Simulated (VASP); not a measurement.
Set up this calculation in VASP 6.6.1, as the native input.

* Task: single point
* Functional: PBEsol
* Potentials or basis: VASP PAW PBE potentials, release 64 (Al, Ra_sv, Ge_d)
* Cutoff: 520 eV
* k mesh: 8 × 8 × 6
* Occupations: gaussian, width 0.05 eV
* Spin: no spin polarisation
* Dipole correction: no
* Further INCAR settings: ALGO = Normal; EDIFF = 1e-07; NBANDS = 20

The structure of RaAlGe lies in POSCAR:

```
RaAlGe
1.0
    4.3571497464      0.0000000000      0.0000000000
   -2.1785748732      3.7734023685      0.0000000000
    0.0000000000      0.0000000000      5.3224812586
Al Ra Ge
1 1 1
Direct
    0.6666666667      0.3333333333      0.5000000000
    0.0000000000      0.0000000000      0.0000000000
    0.3333333333      0.6666666667      0.5000000000
```

The input as run:

INCAR

```
SYSTEM = RaAlGe
ALGO = Normal
EDIFF = 1E-7
ENCUT = 520
GGA = PS
ISIF = 2
ISMEAR = 0
LASPH = .True.
LCHARG = .False.
LREAL = .False.
LWAVE = .False.
NBANDS = 20
NELM = 100
PREC = Accurate
SIGMA = 0.05
```

KPOINTS

```
k-points
0
Gamma
  8 8 6
  0 0 0
```

Potentials or basis: VASP PAW PBE potentials, release 64 (Al, Ra_sv, Ge_d).

The run is started by

```console
$ cat potpaw_PBE.64/Al/POTCAR potpaw_PBE.64/Ra_sv/POTCAR potpaw_PBE.64/Ge_d/POTCAR > POTCAR
$ mpirun -np 1 vasp_std > vasp.out
```

Results of the run:

* Pressure: 0.1 GPa
* Band gap on the k mesh: zero (an odd number of electrons rules out a gap without spin polarisation)

Caveat: the PAW data sets were made with another functional, which shifts forces and pressure a little; spin-orbit coupling is left out, which moves the levels of the heavy elements.

Run time: 62 s on 1 thread of Intel(R) Xeon(R) Platinum 8488C (Sapphire Rapids), with other jobs on the host, peak memory 0.26 GiB.
